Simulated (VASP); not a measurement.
# Ac2TeO2 (P-3m1) in VASP: a series of runs

The runs below take Ac2TeO2 through single point, with PBEsol.

Program: VASP 6.6.1. These are calculated values, not measurements. Logs are shortened: lines on timing, memory, paths and dates and some standing lists are left out, and cuts for length are marked.

### Step 1. The cell of the first run

It takes space group P-3m1 (No. 164, trigonal). The conventional cell has a = 4.366 Å, b = 4.366 Å, c = 7.893 Å, α = 90.00°, β = 90.00°, γ = 120.00°. Ac (site symmetry 3m) has 4 O at 2.46 to 2.61 Å within 3.2 Å. Within 3.2 Å of O (site symmetry 3m) lie 4 Ac at 2.46 to 2.61 Å and 3 O at 3.09 Å. Te (site symmetry -3m) has 6 Ac at 3.47 Å and 6 O at 3.96 Å and 6 Te at 4.37 Å within 4.6 Å.

### Step 2. Single point, PBEsol (26.06 Å³/atom)

File INCAR:

```
ALGO     = Normal         # electronic algorithm
EDIFF    = 1E-6           # SCF threshold, eV
ENCUT    = 600            # plane-wave cutoff, eV
GGA      = PS             # functional
GGA_COMPAT= False        
ISIF     = 2              # what is computed and relaxed
ISMEAR   = 0              # smearing method
LASPH    = True           # aspherical terms in the spheres
LCHARG   = False          # write CHGCAR
LMAXMIX  = 6              # l up to which the mixer works
LREAL    = False          # projectors in reciprocal space
LWAVE    = False          # write WAVECAR
NBANDS   = 28             # bands
NELM     = 200            # most SCF steps
PREC     = Accurate       # precision mode
SIGMA    = 0.05           # smearing width, eV
```

File KPOINTS:

```
k-points
0
Gamma
  6 6 4
```

File POSCAR:

```
Ac2TeO2
1.0
    4.3661895941      0.0000000000      0.0000000000
   -2.1830947970      3.7812311062      0.0000000000
    0.0000000000      0.0000000000      7.8927535529
Ac O Te
2 2 1
Direct
    0.3333333333      0.6666666667      0.3024487299
    0.6666666667      0.3333333333      0.6975512701
    0.3333333333      0.6666666667      0.6135792159
    0.6666666667      0.3333333333      0.3864207841
    0.0000000000      0.0000000000      0.0000000000
```

Potentials or basis: VASP PAW PBE potentials, release 64 (Ac, O, Te).

The run is started by

```sh
$ cat potpaw_PBE.64/Ac/POTCAR potpaw_PBE.64/O/POTCAR potpaw_PBE.64/Te/POTCAR > POTCAR
$ mpirun -np 1 vasp_std > vasp.out
```

OUTCAR:

```text
EDIFF = 1E-6
   ENCUT = 600
   GGA = PS
   ISIF = 2
   ISMEAR = 0
   LASPH = True
   LREAL = False
   NELM = 200
   PREC = Accurate

 ion  position               nearest neighbor table
   1  0.333  0.667  0.302-   3 2.46   4 2.61   4 2.61   4 2.61   5 3.47   5 3.47   5 3.47
   2  0.667  0.333  0.698-   4 2.46   3 2.61   3 2.61   3 2.61   5 3.47   5 3.47   5 3.47
   3  0.333  0.667  0.614-   1 2.46   2 2.61   2 2.61   2 2.61
   4  0.667  0.333  0.386-   2 2.46   1 2.61   1 2.61   1 2.61
   5  0.000  0.000  0.000-   1 3.47   2 3.47   1 3.47   2 3.47   2 3.47   1 3.47

  LATTYP: Found a hexagonal cell.
 ALAT       =     4.3661895941
 C/A-ratio  =     1.8076983106

  Lattice vectors:

 A1 = (   4.3661895941,   0.0000000000,   0.0000000000)
 A2 = (  -2.1830947970,   3.7812311062,   0.0000000000)
 A3 = (   0.0000000000,   0.0000000000,   7.8927535529)

Analysis of symmetry for initial positions (statically):
=====================================================================
 Subroutine PRICEL returns:
 Original cell was already a primitive cell.

 Routine SETGRP: Setting up the symmetry group for a
 hexagonal supercell.

 Subroutine GETGRP returns: Found 12 space group operations
 (whereof 12 operations were pure point group operations)
 out of a pool of 24 trial point group operations.

The static configuration has the point symmetry D_3d.

Analysis of symmetry for dynamics (positions and initial velocities):
=====================================================================
 Subroutine PRICEL returns:
 Original cell was already a primitive cell.

 Routine SETGRP: Setting up the symmetry group for a
 hexagonal supercell.

 Subroutine GETGRP returns: Found 12 space group operations
 (whereof 12 operations were pure point group operations)
 out of a pool of 24 trial point group operations.

The dynamic configuration has the point symmetry D_3d.

 Subroutine INISYM returns: Found 12 space group operations
 (whereof 12 operations are pure point group operations),
 and found     1 'primitive' translations

----------------------------------------------------------------------------------------

                                     Primitive cell

  volume of cell :     130.3060

[... 86 lines left out ...]
   ICHARG =      2    charge: 1-file 2-atom 10-const
   ISPIN  =      1    spin polarized calculation?
   LNONCOLLINEAR =      F non collinear calculations
   LSORBIT =      F    spin-orbit coupling
   LASPH  =      T    aspherical Exc in radial PAW
   ENCUT  =  600.0 eV  44.10 Ry    6.64 a.u.   8.72  8.72 15.76*2*pi/ulx,y,z
   NELM   =    200;   NELMIN=  2; NELMDL= -5     # of ELM steps
   EDIFF  = 0.1E-05   stopping-criterion for ELM
   LREAL  =      F    real-space projection
   EDIFFG = 0.1E-04   stopping-criterion for IOM
   NSW    =      0    number of steps for IOM
   IBRION =     -1    ionic relax: 0-MD 1-quasi-New 2-CG
   NFREE  =      0    steps in history (QN), initial steepest desc. (CG)
   ISIF   =      2    stress and relaxation
   ISYM   =      2    0-nonsym 1-usesym 2-fastsym
   POTIM  = 0.5000    time-step for ionic-motion
   TEBEG  =    0.0;   TEEND  =   0.0 temperature during run
   PSTRESS=    0.0 pullay stress
   NELECT =      40.0000    total number of electrons
   NUPDOWN=      -1.0000    fix difference up-down
   EMIN   =  10.00;   EMAX   =-10.00  energy-range for DOS
[... 5 lines left out ...]
     AMIX     =   0.40;   BMIX     =  1.00
     AMIX_MAG =   1.60;   BMIX_MAG =  1.00
  volume/ion in A,a.u.               =      26.06       175.87
  Fermi-wavevector in a.u.,A,eV,Ry     =   1.104350  2.086919 16.593513  1.219589
  Thomas-Fermi vector in A             =   2.240821
   LORBIT       =      0    0 simple, 1 ext, 2 COOP (PROOUT), +10 PAW based schemes
   GGA     = PS    functional components
   LHFCALC =     F    Hartree Fock is set to
   AEXX    =    0.0000 exact exchange contribution
   IVDW    =     0    specifies the selected vdW correction
   LEPSILON=     F    determine dielectric tensor
   LRPA    =     F    only Hartree local field effects (RPA)
 non-spin polarized calculation
 Gauss-broadening in eV      SIGMA  =   0.05
  energy-cutoff  :      600.00
  volume of cell :      130.31
 maximum number of plane-waves:      4376
 NGX is ok and might be reduce to    36
   NGX = 17   NGY = 17   NGZ = 31

 number of electron      39.9999999 magnetization

 Free energy of the ion-electron system (eV)
  ---------------------------------------------------
  ext. energy  EPLUGINS =         0.00000000
  ---------------------------------------------------
  free energy    TOTEN  =       -37.27831924 eV

  energy without entropy =      -37.27831924  energy(sigma->0) =      -37.27831924

 E-fermi :   5.5561     XC(G=0):  -9.7204

 val. band max:        5.2282229664   @ k =   0.0000   0.0000   0.5000
 cond. band min:       6.2011044155   @ k =   0.0000   0.0000   0.0000
 fundamental gap:      0.9728814491
 Fermi energy:         5.5560945952

 k-point     1 :       0.0000    0.0000    0.0000
  band No.  band energies     occupation
      1     -28.9559      2.00000
      2     -28.8892      2.00000
      3     -12.6632      2.00000
      4     -11.9282      2.00000
      5      -8.6885      2.00000
      6      -8.6885      2.00000
[... 733 lines left out ...]
     27      10.6405      0.00000
     28      10.9475      0.00000

------------------------ aborting loop because EDIFF is reached ----------------------------------------

  FORCE on cell =-STRESS in cart. coord.  units (eV):
  Direction    XX          YY          ZZ          XY          YZ          ZX
  --------------------------------------------------------------------------------------
  -------------------------------------------------------------------------------------
  Total       -4.1758018     -4.1758018     -3.9298407     -0.0000000      0.0000000      0.0000000
  in kB      -51.3435747    -51.3435747    -48.3193595     -0.0000000      0.0000000      0.0000000
  external PRESSURE =     -50.3355029 kB  Pullay stress =       0.0000000 kB

 VOLUME and BASIS-vectors are now :
 -----------------------------------------------------------------------------
  energy-cutoff  :      600.00
  volume of cell :      130.31
      direct lattice vectors                 reciprocal lattice vectors
     4.366189594  0.000000000  0.000000000     0.229032656  0.132232066  0.000000000
    -2.183094797  3.781231106  0.000000000     0.000000000  0.264464131  0.000000000
     0.000000000  0.000000000  7.892753553     0.000000000  0.000000000  0.126698495

 POSITION                                       TOTAL-FORCE (eV/Angst)
 -----------------------------------------------------------------------------------
     -0.00000      2.52082      2.38715        -0.000000     -0.000000      0.013925
      2.18309      1.26041      5.50560         0.000000      0.000000     -0.013925
     -0.00000      2.52082      4.84283        -0.000000      0.000000      0.030656
      2.18309      1.26041      3.04992         0.000000     -0.000000     -0.030656
      0.00000      0.00000      0.00000        -0.000000      0.000000      0.000000
 -----------------------------------------------------------------------------------
    total drift:                                0.000000      0.000000     -0.000000

  FREE ENERGIE OF THE ION-ELECTRON SYSTEM (eV)
  ---------------------------------------------------
  free  energy   TOTEN  =       -37.2783192351 eV

  energy  without entropy=      -37.2783192351  energy(sigma->0) =      -37.27831924
```

It took 2.4 min on 1 thread of Intel Xeon 6975P-C (Granite Rapids), shared host; peak memory 0.35 GiB.

Results:

```yaml
Free_energy: -37.2783 eV
Pressure: -5.0 GPa
Largest_force: 0.031 eV/Å
Band_gap_on_the_k_mesh: 0.97 eV (least direct gap 1.07 eV)
```

Forces on the atoms (eV/Å):
```
Ac   0.000  0.000  0.014
Ac   0.000  0.000 -0.014
O    0.000  0.000  0.031
O    0.000  0.000 -0.031
Te   0.000  0.000  0.000
```

Caveat: the cell stands under tension; the PAW data sets were made with another functional, which shifts forces and pressure a little; spin-orbit coupling is left out, which moves the levels of the heavy elements. A k mesh can miss the band edges.

### Step 3. Single point, PBEsol (27.43 Å³/atom)

This run uses another cell than the first one, of 27.43 Å³/atom.

File INCAR:

```
ALGO = Normal
EDIFF = 1E-6
ENCUT = 600
GGA = PS
GGA_COMPAT = F
ISIF = 2
ISMEAR = 0
LASPH = T
LCHARG = F
LMAXMIX = 6
LREAL = F
LWAVE = F
NBANDS = 28
NELM = 200
PREC = Accurate
SIGMA = 0.05
```

KPOINTS is that of step 2.

File POSCAR:

```
Ac2TeO2
1.0
    4.4552464059      0.0000000000      0.0000000000
   -2.2276232029      3.8583565677      0.0000000000
    0.0000000000      0.0000000000      7.9793343005
Ac O Te
2 2 1
Direct
    0.3333333333      0.6666666667      0.3049497440
    0.6666666667      0.3333333333      0.6950502560
    0.3333333333      0.6666666667      0.6101085606
    0.6666666667      0.3333333333      0.3898914394
    0.0000000000      0.0000000000      0.0000000000
```

Potentials or basis: VASP PAW PBE potentials, release 64 (Ac, O, Te).

The run is started by

```sh
$ cat potpaw_PBE.64/Ac/POTCAR potpaw_PBE.64/O/POTCAR potpaw_PBE.64/Te/POTCAR > POTCAR
$ mpirun -np 1 vasp_std > vasp.out
```

Run time: 2.6 min. Hardware: 1 thread of Intel Xeon 6975P-C (Granite Rapids), shared host; peak memory 0.35 GiB.

Results (log left out):

- Free energy: -37.0090 eV
- Pressure: -7.4 GPa
- Largest force: 0.049 eV/Å
- Band gap on the k mesh: 0.89 eV (least direct gap 0.98 eV)

Forces on the atoms (eV/Å):
```
Ac   0.000  0.000  0.020
Ac   0.000  0.000 -0.020
O    0.000  0.000  0.049
O    0.000  0.000 -0.049
Te   0.000  0.000  0.000
```

Stress tensor (GPa, compression positive):
```
-7.55  0.00  0.00
 0.00 -7.55  0.00
 0.00  0.00 -7.15
```

Levels at points of the mesh, in eV from the valence-band top:
```csv
k point,band 16,band 17,band 18,band 19,band 20,band 21,band 22,band 23,band 24,band 25
"(0.00, 0.00, 0.00)",-3.18,-3.10,-1.12,-0.09,-0.09,0.89,3.45,3.55,3.55,3.94
"(0.50, 0.00, 0.00)",-2.43,-2.33,-2.17,-1.46,-0.63,1.81,3.53,3.79,3.93,4.45
"(0.00, 0.00, 0.50)",-3.13,-2.49,-2.23,0.00,0.00,2.02,2.29,3.92,3.92,4.14
"(0.50, 0.00, 0.50)",-2.69,-2.33,-1.81,-1.37,-0.69,2.34,2.51,3.95,3.98,4.38
```

Caveat: the cell stands under tension; the PAW data sets were made with another functional, which shifts forces and pressure a little; spin-orbit coupling is left out, which moves the levels of the heavy elements.

### Step 4. Single point, PBEsol (30.40 Å³/atom)

This run uses another cell than the first one, of 30.40 Å³/atom.

File INCAR:

```
SYSTEM = Ac2TeO2
PREC     = Accurate       ! precision mode
ENCUT    = 600            ! plane-wave cutoff, eV
EDIFF    = 1E-6           ! SCF threshold, eV
ISMEAR   = 0              ! smearing method
SIGMA    = 0.05           ! smearing width, eV
LREAL    = .False.        ! projectors in reciprocal space
LASPH    = .True.         ! aspherical terms in the spheres
NELM     = 200            ! most SCF steps
ALGO     = Normal         ! electronic algorithm
ISIF     = 2              ! what is computed and relaxed
LWAVE    = .False.        ! write WAVECAR
LCHARG   = .False.        ! write CHGCAR
GGA      = PS             ! functional
NBANDS   = 28             ! bands
GGA_COMPAT= .False.      
LMAXMIX  = 6              ! l up to which the mixer works
```

File KPOINTS:

```
regular mesh
0
Gamma
  6 6 4
  0 0 0
```

File POSCAR:

```
Ac2TeO2
1.0
    4.6551450831      0.0000000000      0.0000000000
   -2.3275725415      4.0314739002      0.0000000000
    0.0000000000      0.0000000000      8.0983485625
Ac O Te
2 2 1
Direct
    0.3333333333      0.6666666667      0.3100385668
    0.6666666667      0.3333333333      0.6899614332
    0.3333333333      0.6666666667      0.6027079361
    0.6666666667      0.3333333333      0.3972920639
    0.0000000000      0.0000000000      0.0000000000
```

The run is started by

```sh
$ cat potpaw_PBE.64/Ac/POTCAR potpaw_PBE.64/O/POTCAR potpaw_PBE.64/Te/POTCAR > POTCAR
$ mpirun -np 1 vasp_std > vasp.out
```

Wall time 3.8 min (1 thread of Intel Xeon 6975P-C (Granite Rapids), shared host); peak memory 0.42 GiB.

It converged, with:

| Quantity | Value |
| --- | --- |
| Free energy | -36.1735 eV |
| Pressure | -10.0 GPa |
| Largest force | 0.028 eV/Å |
| Band gap on the k mesh | 0.76 eV (least direct gap 0.84 eV) |

Forces in eV/Å, atoms in the order of the input:
```
Ac   0.000  0.000 -0.008
Ac   0.000  0.000  0.008
O    0.000  0.000  0.028
O    0.000  0.000 -0.028
Te   0.000  0.000  0.000
```

Stress tensor (GPa, compression positive):
```
-10.27   0.00   0.00
  0.00 -10.27   0.00
  0.00   0.00  -9.58
```

Levels at points of the mesh, in eV from the valence-band top:
```csv
k point,band 18,band 19,band 20,band 21,band 22,band 23
"(0.00, 0.00, 0.00)",-1.03,-0.08,-0.08,0.76,3.34,3.47
"(0.50, 0.00, 0.00)",-1.87,-1.28,-0.53,1.79,3.47,3.72
"(0.00, 0.00, 0.50)",-2.00,0.00,0.00,2.07,2.08,3.80
"(0.50, 0.00, 0.50)",-1.59,-1.17,-0.57,2.29,2.56,3.71
```

Caveat: the cell stands under tension; the PAW data sets were made with another functional, which shifts forces and pressure a little; spin-orbit coupling is left out, which moves the levels of the heavy elements. A k mesh can miss the band edges.

(Continued in part 2 of 2.)
